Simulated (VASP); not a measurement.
# CoSi (P2_13) in VASP: single point with PBE

Aim: the single point of CoSi with PBE.

Program: VASP 6.6.1. These are calculated values, not measurements. Logs are shortened: lines on timing, memory, paths and dates and some standing lists are left out, and cuts for length are marked.

### 1 The cell of the first run

The structure is cubic, space group P2_13 (No. 198). The conventional cell has a = 4.438 Å, b = 4.438 Å, c = 4.438 Å, α = 90.00°, β = 90.00°, γ = 90.00°. Co (site symmetry 3) has 7 Si at 2.28 to 2.47 Å and 6 Co at 2.72 Å within 3.0 Å. Within 3.0 Å of Si (site symmetry 3) lie 7 Co at 2.28 to 2.47 Å and 6 Si at 2.75 Å.

### 2 Single point, PBE

INCAR reads:

```
SYSTEM = CoSi
ALGO = Normal ; EDIFF = 1E-6
ENCUT = 600 ; GGA = PE
GGA_COMPAT = .FALSE. ; ISIF = 2
ISMEAR = 0 ; LASPH = .TRUE.
LCHARG = .FALSE. ; LREAL = .FALSE.
LWAVE = .FALSE. ; NBANDS = 36
NELM = 120 ; PREC = Accurate
SIGMA = 0.05
```

KPOINTS reads:

```
k-points
0
G
  6 6 6
  0 0 0
```

POSCAR reads:

```
CoSi
1.0
    4.4380000000      0.0000000000      0.0000000000
    0.0000000000      4.4380000000      0.0000000000
    0.0000000000      0.0000000000      4.4380000000
Co Si
4 4
Direct
    0.1400000000      0.1400000000      0.1400000000
    0.3600000000      0.8600000000      0.6400000000
    0.6400000000      0.3600000000      0.8600000000
    0.8600000000      0.6400000000      0.3600000000
    0.8430000000      0.8430000000      0.8430000000
    0.6570000000      0.1570000000      0.3430000000
    0.3430000000      0.6570000000      0.1570000000
    0.1570000000      0.3430000000      0.6570000000
```

Potentials or basis: VASP PAW PBE potentials, release 64 (Co, Si).

Started as:

```sh
$ cat potpaw_PBE.64/Co/POTCAR potpaw_PBE.64/Si/POTCAR > POTCAR
$ mpirun -np 1 vasp_std > vasp.out
```

OUTCAR:

```text
SYSTEM = CoSi
   EDIFF = 1E-6
   ENCUT = 600
   GGA = PE
   ISIF = 2
   ISMEAR = 0
   LASPH = .TRUE.
   LREAL = .FALSE.
   NELM = 120
   PREC = Accurate

 ion  position               nearest neighbor table
   1  0.140  0.140  0.140-   5 2.28   6 2.33   7 2.33   8 2.33   7 2.47   8 2.47   6 2.47   2 2.72
                             4 2.72   2 2.72   4 2.72   3 2.72   3 2.72
   2  0.360  0.860  0.640-   6 2.28   5 2.33   7 2.33   8 2.33   7 2.47   8 2.47   5 2.47   1 2.72
                             3 2.72   1 2.72   3 2.72   4 2.72   4 2.72
   3  0.640  0.360  0.860-   7 2.28   6 2.33   5 2.33   8 2.33   8 2.47   6 2.47   5 2.47   4 2.72
                             2 2.72   2 2.72   4 2.72   1 2.72   1 2.72
   4  0.860  0.640  0.360-   8 2.28   6 2.33   7 2.33   5 2.33   6 2.47   5 2.47   7 2.47   3 2.72
                             1 2.72   1 2.72   3 2.72   2 2.72   2 2.72
   5  0.843  0.843  0.843-   1 2.28   2 2.33   3 2.33   4 2.33   3 2.47   4 2.47   2 2.47   6 2.75
                             7 2.75   8 2.75   6 2.75   8 2.75   7 2.75
   6  0.657  0.157  0.343-   2 2.28   1 2.33   3 2.33   4 2.33   3 2.47   4 2.47   1 2.47   8 2.75
                             5 2.75   5 2.75   7 2.75   7 2.75   8 2.75
   7  0.343  0.657  0.157-   3 2.28   2 2.33   1 2.33   4 2.33   4 2.47   2 2.47   1 2.47   8 2.75
                             5 2.75   8 2.75   6 2.75   6 2.75   5 2.75
   8  0.157  0.343  0.657-   4 2.28   2 2.33   3 2.33   1 2.33   2 2.47   1 2.47   3 2.47   7 2.75
                             5 2.75   7 2.75   5 2.75   6 2.75   6 2.75

  LATTYP: Found a simple cubic cell.
 ALAT       =     4.4380000000

  Lattice vectors:

 A1 = (   4.4380000000,   0.0000000000,   0.0000000000)
 A2 = (   0.0000000000,   4.4380000000,   0.0000000000)
 A3 = (   0.0000000000,   0.0000000000,   4.4380000000)

Analysis of symmetry for initial positions (statically):
=====================================================================
 Subroutine PRICEL returns:
 Original cell was already a primitive cell.

 Routine SETGRP: Setting up the symmetry group for a
 simple cubic supercell.

 Subroutine GETGRP returns: Found 12 space group operations
 (whereof  3 operations were pure point group operations)
 out of a pool of 48 trial point group operations.

The static configuration has the point symmetry C_3 .
 The point group associated with its full space group is T   .

Analysis of symmetry for dynamics (positions and initial velocities):
=====================================================================
 Subroutine PRICEL returns:
 Original cell was already a primitive cell.

 Routine SETGRP: Setting up the symmetry group for a
 simple cubic supercell.

 Subroutine GETGRP returns: Found 12 space group operations
 (whereof  3 operations were pure point group operations)
 out of a pool of 48 trial point group operations.
[... 124 lines left out ...]
   NELECT =      52.0000    total number of electrons
   NUPDOWN=      -1.0000    fix difference up-down
   EMIN   =  10.00;   EMAX   =-10.00  energy-range for DOS
   EFERMI =   0.00;   METHOD = LEGACY
   ISMEAR =     0;   SIGMA  =   0.05  broadening in eV -4-tet -1-fermi 0-gaus
   EFERMI_NEDOS =   21; number of points for ismear=-14 and -15
   IALGO  =     38    algorithm
   IMIX   =      4    mixing-type and parameters
     AMIX     =   0.40;   BMIX     =  1.00
     AMIX_MAG =   1.60;   BMIX_MAG =  1.00
  volume/ion in A,a.u.               =      10.93        73.73
  Fermi-wavevector in a.u.,A,eV,Ry     =   1.376856  2.601881 25.793021  1.895734
  Thomas-Fermi vector in A             =   2.502063
   LORBIT       =      0    0 simple, 1 ext, 2 COOP (PROOUT), +10 PAW based schemes
   GGA     = PE    functional components
   LHFCALC =     F    Hartree Fock is set to
   AEXX    =    0.0000 exact exchange contribution
   IVDW    =     0    specifies the selected vdW correction
   LEPSILON=     F    determine dielectric tensor
   LRPA    =     F    only Hartree local field effects (RPA)
 non-spin polarized calculation
 Gauss-broadening in eV      SIGMA  =   0.05
  energy-cutoff  :      600.00
  volume of cell :       87.41
 maximum number of plane-waves:      2968
   NGX = 17   NGY = 17   NGZ = 17

 number of electron      51.9999992 magnetization

 Free energy of the ion-electron system (eV)
  ---------------------------------------------------
  ext. energy  EPLUGINS =         0.00000000
  ---------------------------------------------------
  free energy    TOTEN  =       -54.72585702 eV

  energy without entropy =      -54.72407872  energy(sigma->0) =      -54.72496787

 E-fermi :  12.0573     XC(G=0): -12.8396

 val. band max:       12.0398916336   @ k =   0.0000   0.0000   0.0000
 cond. band min:      12.1335139325   @ k =   0.5000   0.5000   0.3333
 fundamental gap:      0.0936222989
 Fermi energy:        12.0572817518

 k-point     1 :       0.0000    0.0000    0.0000
  band No.  band energies     occupation
      1      -1.5953      2.00000
      2       3.8865      2.00000
      3       3.8865      2.00000
      4       3.8865      2.00000
      5       6.5956      2.00000
      6       6.5956      2.00000
[... 925 lines left out ...]
     35      17.7506      0.00000
     36      17.7506      0.00000

------------------------ aborting loop because EDIFF is reached ----------------------------------------

  FORCE on cell =-STRESS in cart. coord.  units (eV):
  Direction    XX          YY          ZZ          XY          YZ          ZX
  --------------------------------------------------------------------------------------
  -------------------------------------------------------------------------------------
  Total       -0.2261220     -0.2261220     -0.2261220      0.0000000      0.0000000      0.0000000
  in kB       -4.1446842     -4.1446842     -4.1446842      0.0000000      0.0000000      0.0000000
  external PRESSURE =      -4.1446842 kB  Pullay stress =       0.0000000 kB

 VOLUME and BASIS-vectors are now :
 -----------------------------------------------------------------------------
  energy-cutoff  :      600.00
  volume of cell :       87.41
      direct lattice vectors                 reciprocal lattice vectors
     4.438000000  0.000000000  0.000000000     0.225326724  0.000000000  0.000000000
     0.000000000  4.438000000  0.000000000     0.000000000  0.225326724  0.000000000
     0.000000000  0.000000000  4.438000000     0.000000000  0.000000000  0.225326724

 POSITION                                       TOTAL-FORCE (eV/Angst)
 -----------------------------------------------------------------------------------
      0.62132      0.62132      0.62132         0.156688      0.156688      0.156688
      1.59768      3.81668      2.84032        -0.156688     -0.156688      0.156688
      2.84032      1.59768      3.81668         0.156688     -0.156688     -0.156688
      3.81668      2.84032      1.59768        -0.156688      0.156688     -0.156688
      3.74123      3.74123      3.74123        -0.019195     -0.019195     -0.019195
      2.91577      0.69677      1.52223         0.019195      0.019195     -0.019195
      1.52223      2.91577      0.69677        -0.019195      0.019195      0.019195
      0.69677      1.52223      2.91577         0.019195     -0.019195      0.019195
 -----------------------------------------------------------------------------------
    total drift:                               -0.000000      0.000000      0.000000

  FREE ENERGIE OF THE ION-ELECTRON SYSTEM (eV)
  ---------------------------------------------------
  free  energy   TOTEN  =       -54.7258570176 eV

  energy  without entropy=      -54.7240787161  energy(sigma->0) =      -54.72496787
```

OSZICAR:

```text
N       E                     dE             d eps       ncg     rms          rms(c)
DAV:   1     0.375592674326E+03    0.37559E+03   -0.24439E+04  1728   0.186E+03
DAV:   2    -0.287830903801E+02   -0.40438E+03   -0.38664E+03  1728   0.382E+02
DAV:   3    -0.592274492236E+02   -0.30444E+02   -0.28847E+02  1880   0.125E+02
DAV:   4    -0.605326617804E+02   -0.13052E+01   -0.12877E+01  2228   0.232E+01
DAV:   5    -0.605805271239E+02   -0.47865E-01   -0.47799E-01  2272   0.430E+00    0.273E+01
DAV:   6    -0.664822278982E+02   -0.59017E+01   -0.10746E+02  2288   0.132E+02    0.273E+01
DAV:   7    -0.546674459726E+02    0.11815E+02   -0.46349E+01  1988   0.965E+01    0.721E+00
DAV:   8    -0.548233147877E+02   -0.15587E+00   -0.39421E+00  1932   0.101E+01    0.288E+00
DAV:   9    -0.547304776348E+02    0.92837E-01   -0.23873E-01  2476   0.593E+00    0.944E-01
DAV:  10    -0.547268706053E+02    0.36070E-02   -0.17375E-02  1984   0.844E-01    0.307E-01
DAV:  11    -0.547259163405E+02    0.95426E-03   -0.24113E-03  2844   0.552E-01    0.101E-01
DAV:  12    -0.547258624842E+02    0.53856E-04   -0.20827E-04  2544   0.137E-01    0.382E-02
DAV:  13    -0.547258603965E+02    0.20877E-05   -0.62892E-05  2676   0.495E-02    0.307E-02
DAV:  14    -0.547258570559E+02    0.33406E-05   -0.18283E-05  2448   0.367E-02    0.251E-03
DAV:  15    -0.547258570176E+02    0.38268E-07   -0.83678E-07  1000   0.733E-03
   1 F= -.54725857E+02 E0= -.54724968E+02  d E =-.177830E-02
```

Run time: 52 s. Hardware: 1 thread of Intel Xeon (Emerald Rapids), shared host; peak memory 0.24 GiB.

What came out:

```
Free energy            : -54.7259 eV
Pressure               : -0.4 GPa
Largest force          : 0.271 eV/Å
Band gap on the k mesh : zero (bands 26 and 27 overlap by 0.20 eV)
```

Forces on the atoms (eV/Å):
```
Co   0.157  0.157  0.157
Co  -0.157 -0.157  0.157
Co   0.157 -0.157 -0.157
Co  -0.157  0.157 -0.157
Si  -0.019 -0.019 -0.019
Si   0.019  0.019 -0.019
Si  -0.019  0.019  0.019
Si   0.019 -0.019  0.019
```

Levels at points of the mesh, in eV from the Fermi level:
```csv
k point,band 24,band 25,band 26,band 27,band 28,band 29
"(0.00, 0.00, 0.00)",-0.78,-0.02,-0.02,-0.02,2.45,2.45
"(0.50, 0.00, 0.00)",-0.67,-0.47,-0.47,0.98,0.98,1.45
"(0.50, 0.50, 0.00)",-1.02,-0.03,-0.03,0.56,0.56,1.98
"(0.50, 0.50, 0.50)",-1.22,-0.22,-0.22,-0.22,-0.22,5.33
```

Spin polarisation is off, so any magnetic state and its effect on volume and gap are missing.

The gap in the log of VASP goes by the Fermi energy; the results here count the filled bands.